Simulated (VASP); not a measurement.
# InSe (R3m) in VASP: single point with PBEsol

Aim: the single point of InSe with PBEsol.

Program: VASP 6.6.1. These are calculated values, not measurements. Logs are shortened: lines on timing, memory, paths and dates and some standing lists are left out, and cuts for length are marked.

## (1) The cell of the first run

The structure is trigonal, space group R3m (No. 160). The conventional cell has a = 4.000 Å, b = 4.000 Å, c = 25.320 Å, α = 90.00°, β = 90.00°, γ = 120.00°. Within 3.5 Å of In (site symmetry 3m) lie 3 Se at 2.64 Å and 1 In at 2.82 Å. In (site symmetry 3m) has 3 Se at 2.63 Å and 1 In at 2.82 Å within 3.5 Å. Within 3.5 Å of Se (site symmetry 3m) lie 3 In at 2.64 Å. Se (site symmetry 3m) has 3 In at 2.63 Å within 3.5 Å.

## (2) Single point, PBEsol

The input, INCAR:

```
SYSTEM = InSe
  ALGO = Normal
  EDIFF = 1E-6
  ENCUT = 500
  GGA = PS
  GGA_COMPAT = .False.
  ISIF = 2
  ISMEAR = 0
  LASPH = .True.
  LCHARG = .False.
  LREAL = .False.
  LWAVE = .False.
  NBANDS = 27
  NELM = 120
  PREC = Accurate
  SIGMA = 0.01
```

The input, KPOINTS:

```
k-points
0
Gamma
  4 4 4
  0 0 0
```

The input, POSCAR:

```
InSe
1.0
    8.7502530000      0.0000000000      0.0000000000
    7.8359939123      3.8941144014      0.0000000000
    7.8359939123      1.8397324545      3.4321292905
In Se
2 2
Direct
    0.0000000000      0.0000000000      0.0000000000
    0.1114000000      0.1114000000      0.1114000000
    0.6165000000      0.6165000000      0.6165000000
    0.8281000000      0.8281000000      0.8281000000
```

Potentials or basis: VASP PAW PBE potentials, release 64 (In_d, Se).

Command:

```bash
$ cat potpaw_PBE.64/In_d/POTCAR potpaw_PBE.64/Se/POTCAR > POTCAR
$ mpirun -np 1 vasp_std > vasp.out
```

OUTCAR:

```text
SYSTEM = InSe
   EDIFF = 1E-6
   ENCUT = 500
   GGA = PS
   ISIF = 2
   ISMEAR = 0
   LASPH = .True.
   LREAL = .False.
   NELM = 120
   PREC = Accurate

 ion  position               nearest neighbor table
   1  0.000  0.000  0.000-   3 2.64   3 2.64   3 2.64   2 2.82
   2  0.111  0.111  0.111-   4 2.63   4 2.63   4 2.63   1 2.82
   3  0.617  0.617  0.617-   1 2.64   1 2.64   1 2.64
   4  0.828  0.828  0.828-   2 2.63   2 2.63   2 2.63

  LATTYP: Found a trigonal (rhomboedric) cell.
 ALAT       =     8.7502530000
 COS(alpha) =     0.8955162682

  Lattice vectors:

 A1 = (   8.7502530000,   0.0000000000,   0.0000000000)
 A2 = (   7.8359939123,   3.8941144014,   0.0000000000)
 A3 = (   7.8359939123,   1.8397324545,   3.4321292905)

Analysis of symmetry for initial positions (statically):
=====================================================================
 Subroutine PRICEL returns:
 Original cell was already a primitive cell.

 Routine SETGRP: Setting up the symmetry group for a
 trigonal (rhombohedral) supercell.

 Subroutine GETGRP returns: Found  6 space group operations
 (whereof  6 operations were pure point group operations)
 out of a pool of 12 trial point group operations.

The static configuration has the point symmetry C_3v.

Analysis of symmetry for dynamics (positions and initial velocities):
=====================================================================
 Subroutine PRICEL returns:
 Original cell was already a primitive cell.

 Routine SETGRP: Setting up the symmetry group for a
 trigonal (rhombohedral) supercell.

 Subroutine GETGRP returns: Found  6 space group operations
 (whereof  6 operations were pure point group operations)
 out of a pool of 12 trial point group operations.

The dynamic configuration has the point symmetry C_3v.

 Subroutine INISYM returns: Found  6 space group operations
 (whereof  6 operations are pure point group operations),
 and found     1 'primitive' translations

----------------------------------------------------------------------------------------

                                     Primitive cell

  volume of cell :     116.9480

  direct lattice vectors                    reciprocal lattice vectors
     8.750253000  0.000000000  0.000000000     0.114282410 -0.229966605 -0.137651936
     7.835993912  3.894114401  0.000000000     0.000000000  0.256797797 -0.137651936
     7.835993912  1.839732455  3.432129290     0.000000000  0.000000000  0.291364315

  length of vectors
     8.750253000  8.750253000  8.750253000     0.291364315  0.291364315  0.291364315

  position of ions in fractional coordinates (direct lattice)
     0.000000000  0.000000000  0.000000000
     0.111400000  0.111400000  0.111400000
     0.616500000  0.616500000  0.616500000
     0.828100000  0.828100000  0.828100000

  ion indices of the primitive-cell ions
   primitive index   ion index
                 1           1
                 2           2
                 3           3
                 4           4

----------------------------------------------------------------------------------------

 KPOINTS: k-points

Automatic generation of k-mesh.
 Grid dimensions read from file:
 generate k-points for:    4    4    4

 Generating k-lattice:

  Cartesian coordinates                     Fractional coordinates (reciprocal lattice)
     0.028570602 -0.057491651 -0.034412984     0.250000000  0.000000000  0.000000000
     0.000000000  0.064199449 -0.034412984     0.000000000  0.250000000 -0.000000000
     0.000000000  0.000000000  0.072841079     0.000000000  0.000000000  0.250000000

  Length of vectors
     0.072841079  0.072841079  0.072841079

  Shift w.r.t. Gamma in fractional coordinates (k-lattice)
     0.000000000  0.000000000  0.000000000

 Subroutine IBZKPT returns following result:
 ===========================================

 Found     13 irreducible k-points:

 Following reciprocal coordinates:
            Coordinates               Weight
  0.000000  0.000000  0.000000      1.000000
  0.250000  0.000000 -0.000000      6.000000
  0.500000  0.000000 -0.000000      3.000000
  0.250000  0.250000 -0.000000      6.000000
  0.500000  0.250000 -0.000000     12.000000
 -0.250000  0.250000  0.000000      6.000000
  0.500000  0.500000 -0.000000      3.000000
  0.250000  0.250000  0.250000      2.000000
  0.500000  0.250000  0.250000      6.000000
 -0.250000  0.250000  0.250000      6.000000
  0.500000  0.500000  0.250000      6.000000
 -0.250000  0.500000  0.250000      6.000000
  0.500000  0.500000  0.500000      1.000000
   k-points           NKPTS =     13   k-points in BZ     NKDIM =     13   number of bands    NBANDS=     27
   number of dos      NEDOS =    301   number of ions     NIONS =      4
   total plane-waves  NPLWV = 262144
   dimension x,y,z NGX =    64 NGY =   64 NGZ =   64
   dimension x,y,z NGXF=   128 NGYF=  128 NGZF=  128
   ions per type =               2   2
   NGX,Y,Z   is equivalent  to a cutoff of  12.16, 12.16, 12.16 a.u.
   NGXF,Y,Z  is equivalent  to a cutoff of  24.32, 24.32, 24.32 a.u.
 SYSTEM =  InSe
   PREC   = accura    normal or accurate (medium, high low for compatibility)
   ISTART =      0    job   : 0-new  1-cont  2-samecut
   ICHARG =      2    charge: 1-file 2-atom 10-const
   ISPIN  =      1    spin polarized calculation?
   LNONCOLLINEAR =      F non collinear calculations
   LSORBIT =      F    spin-orbit coupling
   LASPH  =      T    aspherical Exc in radial PAW
   ENCUT  =  500.0 eV  36.75 Ry    6.06 a.u.  15.95 15.95 15.95*2*pi/ulx,y,z
   NELM   =    120;   NELMIN=  2; NELMDL= -5     # of ELM steps
   EDIFF  = 0.1E-05   stopping-criterion for ELM
   LREAL  =      F    real-space projection
   EDIFFG = 0.1E-04   stopping-criterion for IOM
   NSW    =      0    number of steps for IOM
   IBRION =     -1    ionic relax: 0-MD 1-quasi-New 2-CG
   NFREE  =      0    steps in history (QN), initial steepest desc. (CG)
   ISIF   =      2    stress and relaxation
   ISYM   =      2    0-nonsym 1-usesym 2-fastsym
   POTIM  = 0.5000    time-step for ionic-motion
   TEBEG  =    0.0;   TEEND  =   0.0 temperature during run
   PSTRESS=    0.0 pullay stress
   NELECT =      38.0000    total number of electrons
   NUPDOWN=      -1.0000    fix difference up-down
   EMIN   =  10.00;   EMAX   =-10.00  energy-range for DOS
   EFERMI =   0.00;   METHOD = LEGACY
   ISMEAR =     0;   SIGMA  =   0.01  broadening in eV -4-tet -1-fermi 0-gaus
   EFERMI_NEDOS =   21; number of points for ismear=-14 and -15
   IALGO  =     38    algorithm
   IMIX   =      4    mixing-type and parameters
     AMIX     =   0.40;   BMIX     =  1.00
     AMIX_MAG =   1.60;   BMIX_MAG =  1.00
  volume/ion in A,a.u.               =      29.24       197.30
  Fermi-wavevector in a.u.,A,eV,Ry     =   1.125482  2.126852 17.234618  1.266709
  Thomas-Fermi vector in A             =   2.262159
   LORBIT       =      0    0 simple, 1 ext, 2 COOP (PROOUT), +10 PAW based schemes
   GGA     = PS    functional components
   LHFCALC =     F    Hartree Fock is set to
   AEXX    =    0.0000 exact exchange contribution
   IVDW    =     0    specifies the selected vdW correction
   LEPSILON=     F    determine dielectric tensor
   LRPA    =     F    only Hartree local field effects (RPA)
 non-spin polarized calculation
 Gauss-broadening in eV      SIGMA  =   0.01
  energy-cutoff  :      500.00
  volume of cell :      116.95
 maximum number of plane-waves:      3012
   NGX = 31   NGY = 31   NGZ = 31

 number of electron      38.0000005 magnetization

 Free energy of the ion-electron system (eV)
  ---------------------------------------------------
  ext. energy  EPLUGINS =         0.00000000
  ---------------------------------------------------
  free energy    TOTEN  =       -15.51205776 eV

  energy without entropy =      -15.51205776  energy(sigma->0) =      -15.51205776

 E-fermi :   4.0812     XC(G=0):  -9.0919

 val. band max:        3.9884219335   @ k =   0.5000   0.5000   0.5000
 cond. band min:       4.3143450032   @ k =   0.5000   0.5000   0.5000
 fundamental gap:      0.3259230697
 Fermi energy:         4.0812309295

 k-point     1 :       0.0000    0.0000    0.0000
  band No.  band energies     occupation
      1     -10.7478      2.00000
      2     -10.5732      2.00000
      3     -10.5732      2.00000
      4     -10.4993      2.00000
      5     -10.4993      2.00000
      6     -10.4767      2.00000
[... 19 lines left out ...]
     26       9.4029      0.00000
     27      11.3914      0.00000

 k-point     2 :       0.2500    0.0000   -0.0000
  band No.  band energies     occupation
      1     -10.8153      2.00000
      2     -10.6971      2.00000
      3     -10.6802      2.00000
      4     -10.5653      2.00000
      5     -10.4914      2.00000
      6     -10.4603      2.00000
[... 19 lines left out ...]
     26      10.3293      0.00000
     27      10.6103      0.00000

 k-point     3 :       0.5000    0.0000   -0.0000
  band No.  band energies     occupation
      1     -10.9240      2.00000
      2     -10.8236      2.00000
      3     -10.6768      2.00000
      4     -10.5657      2.00000
      5     -10.5057      2.00000
      6     -10.4227      2.00000
[... 19 lines left out ...]
     26      10.3300      0.00000
     27      10.8726      0.00000

 k-point     4 :       0.2500    0.2500   -0.0000
  band No.  band energies     occupation
      1     -10.8128      2.00000
      2     -10.7011      2.00000
      3     -10.6787      2.00000
      4     -10.5655      2.00000
      5     -10.4914      2.00000
      6     -10.4602      2.00000
[... 19 lines left out ...]
     26      10.4063      0.00000
     27      10.6336      0.00000
[... 186 lines left out ...]
      4     -10.5656      2.00000
      5     -10.4913      2.00000
      6     -10.4601      2.00000
[... 19 lines left out ...]
     26      10.5394      0.00000
     27      10.9378      0.00000

 k-point    12 :      -0.2500    0.5000    0.2500
  band No.  band energies     occupation
      1     -10.8998      2.00000
      2     -10.8216      2.00000
      3     -10.6763      2.00000
      4     -10.5815      2.00000
      5     -10.4860      2.00000
      6     -10.4383      2.00000
[... 19 lines left out ...]
     26      10.6443      0.00000
     27      10.9970      0.00000

 k-point    13 :       0.5000    0.5000    0.5000
  band No.  band energies     occupation
      1     -10.7474      2.00000
      2     -10.5735      2.00000
      3     -10.5735      2.00000
      4     -10.4992      2.00000
      5     -10.4992      2.00000
      6     -10.4767      2.00000
[... 19 lines left out ...]
     26       9.5728      0.00000
     27      11.8601      0.00000

------------------------ aborting loop because EDIFF is reached ----------------------------------------

  FORCE on cell =-STRESS in cart. coord.  units (eV):
  Direction    XX          YY          ZZ          XY          YZ          ZX
  --------------------------------------------------------------------------------------
  -------------------------------------------------------------------------------------
  Total       -0.3118990      0.6382101      0.6737779     -0.2360794     -0.0331769     -0.1413109
  in kB       -4.2729879      8.7434185      9.2306943     -3.2342659     -0.4545209     -1.9359461
  external PRESSURE =       4.5670416 kB  Pullay stress =       0.0000000 kB

 VOLUME and BASIS-vectors are now :
 -----------------------------------------------------------------------------
  energy-cutoff  :      500.00
  volume of cell :      116.95
      direct lattice vectors                 reciprocal lattice vectors
     8.750253000  0.000000000  0.000000000     0.114282410 -0.229966605 -0.137651936
     7.835993912  3.894114401  0.000000000     0.000000000  0.256797797 -0.137651936
     7.835993912  1.839732455  3.432129290     0.000000000  0.000000000  0.291364315

 POSITION                                       TOTAL-FORCE (eV/Angst)
 -----------------------------------------------------------------------------------
      0.00000      0.00000      0.00000         0.279532      0.065629      0.039284
      2.72064      0.63875      0.38234        -0.295203     -0.069308     -0.041486
     15.05631      3.53492      2.11591        -0.093474     -0.021946     -0.013136
     20.22406      4.74820      2.84215         0.109144      0.025625      0.015338
 -----------------------------------------------------------------------------------
    total drift:                                0.000687      0.000161      0.000097

  FREE ENERGIE OF THE ION-ELECTRON SYSTEM (eV)
  ---------------------------------------------------
  free  energy   TOTEN  =       -15.5120577568 eV

  energy  without entropy=      -15.5120577568  energy(sigma->0) =      -15.51205776
```

It took 4.4 min on 1 thread of Intel Xeon 8481C, shared host; peak memory 0.52 GiB.

Results:

```yaml
Free_energy: -15.5121 eV
Pressure: 0.5 GPa
Largest_force: 0.306 eV/Å
Band_gap_on_the_k_mesh: 0.33 eV
```

Forces in eV/Å, atoms in the order of the input:
```
In   0.280  0.066  0.039
In  -0.295 -0.069 -0.041
Se  -0.093 -0.022 -0.013
Se   0.109  0.026  0.015
```

Caveat: the k points lie up to 0.46 Å⁻¹ apart; the PAW data sets were made with another functional, which shifts forces and pressure a little; spin-orbit coupling is left out, which moves the levels of the heavy elements. A k mesh can miss the band edges.
